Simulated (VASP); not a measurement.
A run of VASP 6.6.1 is set up as follows.

Contents of INCAR:

```
ALGO = Fast ; EDIFF = 1E-6
ENCUT = 520 ; GGA = PE
ISIF = 2 ; ISMEAR = 0
LASPH = True ; LCHARG = False
LREAL = False ; LWAVE = False
NBANDS = 16 ; NELM = 60
PREC = Accurate ; SIGMA = 0.1
```

The input KPOINTS:

```
k-points
0
Gamma
  18 18 18
```

The input POSCAR:

```
FePt
1.0
   -1.8164743911     -1.8164743911     -3.7117495649
   -1.8164743911     -3.7117495649     -1.8164743911
   -3.7117495649     -1.8164743911     -1.8164743911
Fe Pt
1 1
Direct
    1.0000000000      0.0000000000      0.0000000000
    0.5000000000      0.5000000000      0.5000000000
```

Potentials or basis: VASP PAW PBE potentials, release 64 (Fe, Pt).

The run is started by

```console
$ cat potpaw_PBE.64/Fe/POTCAR potpaw_PBE.64/Pt/POTCAR > POTCAR
$ mpirun -np 1 vasp_std > vasp.out
```

(1) Estimate the band gap on the k mesh.

(2) Estimate the pressure.

Answers

(1) zero (bands 9 and 10 overlap by 1.68 eV).

(2) -0.4 GPa.

Caveat: spin-orbit coupling is left out, which moves the levels of the heavy elements; the run has no spin polarisation.

The PBE single point behind this (2 atoms in its input) took 7 min of wall time on one MPI rank of AMD EPYC 9R45 (Zen 5). The host was shared with other jobs, which can slow a run.
